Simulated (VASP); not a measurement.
# InO5 (F-43m) in VASP: relaxation of cell and atoms with PBE

Aim: the relaxation of cell and atoms of InO5 with PBE.

Everything below comes from runs of VASP 6.6.1. Logs are shortened: lines on timing, memory, paths and dates and some standing lists are left out, and cuts for length are marked.

## Step 1: The cell of the first run

Symmetry: F-43m, No. 216, cubic system. The conventional cell has a = 6.158 Å, b = 6.158 Å, c = 6.158 Å, α = 90.00°, β = 90.00°, γ = 90.00°. In (site symmetry -43m) has 16 O at 2.55 to 2.67 Å within 3.4 Å. Within 2.9 Å of O (site symmetry 3m) lie 9 O at 2.17 to 2.55 Å and 3 In at 2.55 Å. Within 3.4 Å of O (site symmetry -43m) lie 12 O at 2.55 Å and 4 In at 2.67 Å.

The cell was generated, and may not be a known phase.

## Step 2: Relaxation of cell and atoms, PBE, collinear spin, ferromagnetic start

INCAR reads:

```
SYSTEM = InO5
ALGO = Normal
EDIFF = 1E-7
EDIFFG = -0.01
ENCUT = 600
GGA = PE
IBRION = 2
ISIF = 3
ISMEAR = 0
ISPIN = 2
LASPH = .TRUE.
LCHARG = .FALSE.
LORBIT = 11
LREAL = .FALSE.
LWAVE = .FALSE.
MAGMOM = 0 0.65 0.65 0.65 0.65 0.65
NELM = 150
NSW = 100
PREC = Accurate
SIGMA = 0.1
```

KPOINTS reads:

```
k-points
0
G
  10 10 10
  0 0 0
```

POSCAR reads:

```
InO5
1.0
    0.0000000000      3.0787929992      3.0787929992
    3.0787929992      0.0000000000      3.0787929992
    3.0787929992      3.0787929992      0.0000000000
In O
1 5
Direct
    0.0000000000      0.0000000000      0.0000000000
    0.3752987017      0.8741038948      0.3752987017
    0.3752987017      0.3752987017      0.8741038948
    0.3752987017      0.3752987017      0.3752987017
    0.8741038948      0.3752987017      0.3752987017
    0.7500000000      0.7500000000      0.7500000000
```

Potentials or basis: VASP PAW PBE potentials, release 64 (In_d, O).

Command:

```console
$ cat potpaw_PBE.64/In_d/POTCAR potpaw_PBE.64/O/POTCAR > POTCAR
$ mpirun -np 1 vasp_std > vasp.out
```

OUTCAR:

```text
SYSTEM = InO5
   EDIFF = 1E-7
   EDIFFG = -0.01
   ENCUT = 600
   GGA = PE
   IBRION = 2
   ISIF = 3
   ISMEAR = 0
   ISPIN = 2
   LASPH = .TRUE.
   LORBIT = 11
   LREAL = .FALSE.
   NELM = 150
   NSW = 100
   PREC = Accurate

 ion  position               nearest neighbor table
   1  0.000  0.000  0.000-   2 2.55   3 2.55   5 2.55   4 2.55   4 2.55   4 2.55   3 2.55   2 2.55
                             5 2.55   2 2.55   3 2.55   5 2.55   6 2.67   6 2.67   6 2.67   6 2.67
   2  0.375  0.874  0.375-   1 2.55   1 2.55   1 2.55
   3  0.375  0.375  0.874-   1 2.55   1 2.55   1 2.55
   4  0.375  0.375  0.375-   1 2.55   1 2.55   1 2.55
   5  0.874  0.375  0.375-   1 2.55   1 2.55   1 2.55
   6  0.750  0.750  0.750-   1 2.67   1 2.67   1 2.67   1 2.67

  LATTYP: Found a face centered cubic cell.
 ALAT       =     6.1575859984

  Lattice vectors:

 A1 = (   0.0000000000,   3.0787929992,   3.0787929992)
 A2 = (   3.0787929992,   0.0000000000,   3.0787929992)
 A3 = (   3.0787929992,   3.0787929992,   0.0000000000)

Analysis of symmetry for initial positions (statically):
=====================================================================
 Subroutine PRICEL returns:
 Original cell was already a primitive cell.

 Routine SETGRP: Setting up the symmetry group for a
 face centered cubic supercell.

 Subroutine GETGRP returns: Found 24 space group operations
 (whereof 24 operations were pure point group operations)
 out of a pool of 48 trial point group operations.

The static configuration has the point symmetry T_d .

Analysis of symmetry for dynamics (positions and initial velocities):
=====================================================================
 Subroutine PRICEL returns:
 Original cell was already a primitive cell.

 Routine SETGRP: Setting up the symmetry group for a
 face centered cubic supercell.

 Subroutine GETGRP returns: Found 24 space group operations
 (whereof 24 operations were pure point group operations)
 out of a pool of 48 trial point group operations.

The dynamic configuration has the point symmetry T_d .

Analysis of structural, dynamic, and magnetic symmetry:
=====================================================================
 Subroutine PRICEL returns:
 Original cell was already a primitive cell.

 Routine SETGRP: Setting up the symmetry group for a
 face centered cubic supercell.

 Subroutine GETGRP returns: Found 24 space group operations
 (whereof 24 operations were pure point group operations)
 out of a pool of 48 trial point group operations.

The overall configuration has the point symmetry T_d .

 Subroutine INISYM returns: Found 24 space group operations
 (whereof 24 operations are pure point group operations),
 and found     1 'primitive' translations

----------------------------------------------------------------------------------------

                                     Primitive cell

  volume of cell :      58.3676

  direct lattice vectors                    reciprocal lattice vectors
     0.000000000  3.078792999  3.078792999    -0.162401305  0.162401305  0.162401305
     3.078792999  0.000000000  3.078792999     0.162401305 -0.162401305  0.162401305
     3.078792999  3.078792999  0.000000000     0.162401305  0.162401305 -0.162401305

  length of vectors
     4.354070815  4.354070815  4.354070815     0.281287311  0.281287311  0.281287311

  position of ions in fractional coordinates (direct lattice)
     0.000000000  0.000000000  0.000000000
     0.375298702  0.874103895  0.375298702
     0.375298702  0.375298702  0.874103895
     0.375298702  0.375298702  0.375298702
     0.874103895  0.375298702  0.375298702
     0.750000000  0.750000000  0.750000000

  ion indices of the primitive-cell ions
   primitive index   ion index
                 1           1
                 2           2
                 3           3
                 4           4
                 5           5
                 6           6

----------------------------------------------------------------------------------------

 KPOINTS: k-points

Automatic generation of k-mesh.
 Grid dimensions read from file:
 generate k-points for:   10   10   10

 Generating k-lattice:

  Cartesian coordinates                     Fractional coordinates (reciprocal lattice)
    -0.016240130  0.016240130  0.016240130     0.100000000  0.000000000  0.000000000
     0.016240130 -0.016240130  0.016240130     0.000000000  0.100000000  0.000000000
     0.016240130  0.016240130 -0.016240130     0.000000000  0.000000000  0.100000000

  Length of vectors
     0.028128731  0.028128731  0.028128731

  Shift w.r.t. Gamma in fractional coordinates (k-lattice)
     0.000000000  0.000000000  0.000000000

 Subroutine IBZKPT returns following result:
 ===========================================

 Found     47 irreducible k-points:

 Following reciprocal coordinates:
            Coordinates               Weight
  0.000000  0.000000  0.000000      1.000000
  0.100000  0.000000  0.000000      8.000000
  0.200000  0.000000  0.000000      8.000000
  0.300000  0.000000  0.000000      8.000000
  0.400000  0.000000  0.000000      8.000000
  0.500000  0.000000  0.000000      4.000000
[... 16 lines left out ...]
  0.300000  0.300000  0.000000      6.000000
  0.400000  0.300000  0.000000     24.000000
 [... further k-points ...]
   k-points           NKPTS =     47   k-points in BZ     NKDIM =     47   number of bands    NBANDS=     27
   number of dos      NEDOS =    301   number of ions     NIONS =      6
   total plane-waves  NPLWV =  46656
   dimension x,y,z NGX =    36 NGY =   36 NGZ =   36
   dimension x,y,z NGXF=    72 NGYF=   72 NGZF=   72
   ions per type =               1   5
   NGX,Y,Z   is equivalent  to a cutoff of  13.75, 13.75, 13.75 a.u.
   NGXF,Y,Z  is equivalent  to a cutoff of  27.49, 27.49, 27.49 a.u.
 SYSTEM =  InO5
   PREC   = accura    normal or accurate (medium, high low for compatibility)
   ISTART =      0    job   : 0-new  1-cont  2-samecut
   ICHARG =      2    charge: 1-file 2-atom 10-const
   ISPIN  =      2    spin polarized calculation?
   LNONCOLLINEAR =      F non collinear calculations
   LSORBIT =      F    spin-orbit coupling
   LASPH  =      T    aspherical Exc in radial PAW
   ENCUT  =  600.0 eV  44.10 Ry    6.64 a.u.   8.70  8.70  8.70*2*pi/ulx,y,z
   NELM   =    150;   NELMIN=  2; NELMDL= -5     # of ELM steps
   EDIFF  = 0.1E-06   stopping-criterion for ELM
   LREAL  =      F    real-space projection
   EDIFFG = -.1E-01   stopping-criterion for IOM
   NSW    =    100    number of steps for IOM
   IBRION =      2    ionic relax: 0-MD 1-quasi-New 2-CG
   NFREE  =      1    steps in history (QN), initial steepest desc. (CG)
   ISIF   =      3    stress and relaxation
   ISYM   =      2    0-nonsym 1-usesym 2-fastsym
   POTIM  = 0.5000    time-step for ionic-motion
   TEBEG  =    0.0;   TEEND  =   0.0 temperature during run
   PSTRESS=    0.0 pullay stress
   NELECT =      43.0000    total number of electrons
   NUPDOWN=      -1.0000    fix difference up-down
   EMIN   =  10.00;   EMAX   =-10.00  energy-range for DOS
   EFERMI =   0.00;   METHOD = LEGACY
   ISMEAR =     0;   SIGMA  =   0.10  broadening in eV -4-tet -1-fermi 0-gaus
   EFERMI_NEDOS =   21; number of points for ismear=-14 and -15
   IALGO  =     38    algorithm
   IMIX   =      4    mixing-type and parameters
     AMIX     =   0.40;   BMIX     =  1.00
     AMIX_MAG =   1.60;   BMIX_MAG =  1.00
  volume/ion in A,a.u.               =       9.73        65.65
  Fermi-wavevector in a.u.,A,eV,Ry     =   1.478565  2.794083 29.744447  2.186155
  Thomas-Fermi vector in A             =   2.592831
   LORBIT       =     11    0 simple, 1 ext, 2 COOP (PROOUT), +10 PAW based schemes
   GGA     = PE    functional components
   LHFCALC =     F    Hartree Fock is set to
   AEXX    =    0.0000 exact exchange contribution
   IVDW    =     0    specifies the selected vdW correction
   LEPSILON=     F    determine dielectric tensor
   LRPA    =     F    only Hartree local field effects (RPA)
 conjugate gradient relaxation of ions
 spin polarized calculation
 Gauss-broadening in eV      SIGMA  =   0.10
  energy-cutoff  :      600.00
  volume of cell :       58.37
 maximum number of plane-waves:      1980
   NGX = 17   NGY = 17   NGZ = 17

--------------------------------------- Ionic step        1  -------------------------------------------

 number of electron      42.9999984 magnetization       2.9398097

 Free energy of the ion-electron system (eV)
  ---------------------------------------------------
  ext. energy  EPLUGINS =         0.00000000
  ---------------------------------------------------
  free energy    TOTEN  =       -20.84462395 eV

  energy without entropy =      -20.82923182  energy(sigma->0) =      -20.83692788

------------------------ aborting loop because EDIFF is reached ----------------------------------------

  FORCE on cell =-STRESS in cart. coord.  units (eV):
  Direction    XX          YY          ZZ          XY          YZ          ZX
  --------------------------------------------------------------------------------------
  -------------------------------------------------------------------------------------
  Total       -0.1715151     -0.1715151     -0.1715151      0.0000000      0.0000000      0.0000000
  in kB       -4.7080550     -4.7080550     -4.7080550      0.0000000      0.0000000      0.0000000
  external PRESSURE =      -4.7080550 kB  Pullay stress =       0.0000000 kB
[... 105 lines left out ...]
  energy  without entropy=      -20.8301387892  energy(sigma->0) =      -20.83768863

--------------------------------------- Ionic step        4  -------------------------------------------

 number of electron      42.9999985 magnetization       2.9326797

 Free energy of the ion-electron system (eV)
  ---------------------------------------------------
  ext. energy  EPLUGINS =         0.00000000
  ---------------------------------------------------
  free energy    TOTEN  =       -20.84530599 eV

  energy without entropy =      -20.83021559  energy(sigma->0) =      -20.83776079

 E-fermi :   5.0343     XC(G=0): -11.9165

 val. band max:        5.0342872593   @ k =   0.5000   0.4000   0.0000
 cond. band min:       5.0487503162   @ k =  -0.2000   0.2000   0.0000
 fundamental gap:      0.0144630569
 Fermi energy:         5.0343046885

 spin component 1

 k-point     1 :       0.0000    0.0000    0.0000
  band No.  band energies     occupation
      1     -15.8374      1.00000
      2     -12.1775      1.00000
      3     -11.7138      1.00000
      4     -11.7138      1.00000
      5     -11.7138      1.00000
      6      -8.8785      1.00000
[... 709 lines left out ...]
     26       7.4268      0.00000
     27      13.3235      0.00000

 [... further k-points ...]

 spin component 2

 k-point     1 :       0.0000    0.0000    0.0000
  band No.  band energies     occupation
      1     -15.1484      1.00000
      2     -10.9573      1.00000
      3     -10.9573      1.00000
      4     -10.9573      1.00000
      5     -10.2377      1.00000
      6      -8.9034      1.00000
[... 744 lines left out ...]
  FREE ENERGIE OF THE ION-ELECTRON SYSTEM (eV)
  ---------------------------------------------------
  free  energy   TOTEN  =       -20.8453059896 eV

  energy  without entropy=      -20.8302155947  energy(sigma->0) =      -20.83776079

 reached required accuracy - stopping structural energy minimisation

 total charge

# of ion       s       p       d       tot
------------------------------------------
    1        0.566   0.359   9.963  10.889
    2        1.645   3.048   0.000   4.693
    3        1.645   3.048   0.000   4.693
    4        1.645   3.048   0.000   4.693
    5        1.645   3.048   0.000   4.693
    6        1.617   3.099   0.000   4.716
--------------------------------------------------
tot          8.764  15.649   9.963  34.376

 magnetization (x)

# of ion       s       p       d       tot
------------------------------------------
    1       -0.064  -0.029   0.002  -0.090
    2        0.003   0.397   0.000   0.401
    3        0.003   0.397   0.000   0.401
    4        0.003   0.397   0.000   0.401
    5        0.003   0.397   0.000   0.401
    6        0.010   1.029   0.000   1.039
--------------------------------------------------
tot         -0.040   2.590   0.002   2.552
```

Wall time 4.6 min (1 thread of Intel Xeon 6975P-C (Granite Rapids), shared host); peak memory 0.33 GiB.

What came out:

- Free energy: -20.8453 eV
- Relaxed volume: 9.69 Å³/atom
- Relaxed cell: a = 4.348 Å, b = 4.348 Å, c = 4.348 Å, α = 60.00°, β = 60.00°, γ = 60.00°
- Space group after relaxing (to 0.1 Å): F-43m (No. 216)
- Energy gained by relaxing: 0.1 meV/atom
- Ionic steps: 4
- Pressure after relaxing: 0.0 GPa
- Largest force after relaxing: 0.005 eV/Å
- Net moment: 2.93 μB per cell
- Site moments: In -0.09; O +0.40, +1.04 (each value once) μB
- Valence electrons inside the program's atomic spheres: In 10.89; O 4.69, 4.72 (each value once)

Forces in eV/Å, atoms in the order of the input:
```
In   0.000  0.000  0.000
O   -0.003  0.003 -0.003
O   -0.003 -0.003  0.003
O    0.003  0.003  0.003
O    0.003 -0.003 -0.003
O    0.000  0.000  0.000
```

The path:
| step | energy change (eV) | largest force (eV/Å) | pressure (GPa) | volume (Å³) |
| --- | --- | --- | --- | --- |
| 1 | 0.0000 | 0.0445 | -0.47 | 58.37 |
| 2 | -0.0006 | 0.0216 | 0.04 | 58.13 |
| 3 | -0.0006 | 0.0184 | 0.11 | 58.09 |
| 4 | -0.0007 | 0.0048 | 0.03 | 58.13 |

Final structure:
```xyz
6
Lattice="0.0000 3.0745 3.0745 3.0745 0.0000 3.0745 3.0745 3.0745 0.0000" Properties=species:S:1:pos:R:3 pbc="T T T"
In    3.0745    6.1491    3.0745
O     3.8393    2.3098    3.8393
O     3.8393    3.8393    2.3098
O     2.3098    2.3098    2.3098
O     2.3098    3.8393    3.8393
O     4.6118    4.6118    4.6118
```

Levels at points of the mesh, in eV from the Fermi level:
Spin up:
| k point | band 21 | band 22 | band 23 | band 24 | band 25 | band 26 |
| --- | --- | --- | --- | --- | --- | --- |
| (0.00, 0.00, 0.00) | -0.24 | -0.24 | -0.15 | 1.00 | 1.00 | 1.00 |
| (0.50, 0.00, 0.00) | -1.28 | -1.28 | -0.22 | 0.90 | 0.90 | 2.14 |
| (0.50, 0.50, 0.00) | -1.65 | -1.33 | -1.33 | 0.67 | 0.67 | 2.76 |
Spin down:
| k point | band 16 | band 17 | band 18 | band 19 | band 20 | band 21 | band 22 | band 23 | band 24 | band 25 |
| --- | --- | --- | --- | --- | --- | --- | --- | --- | --- | --- |
| (0.00, 0.00, 0.00) | -2.92 | -0.85 | -0.85 | -0.85 | -0.14 | 0.87 | 0.87 | 0.87 | 1.43 | 1.43 |
| (0.50, 0.00, 0.00) | -2.27 | -1.78 | -1.54 | -1.54 | -0.90 | 0.35 | 0.35 | 0.90 | 1.45 | 1.45 |
| (0.50, 0.50, 0.00) | -2.14 | -1.49 | -1.49 | -1.34 | -1.20 | -0.01 | 0.38 | 0.38 | 1.29 | 1.29 |

Caveat: spin-orbit coupling is left out, which moves the levels of the heavy elements.
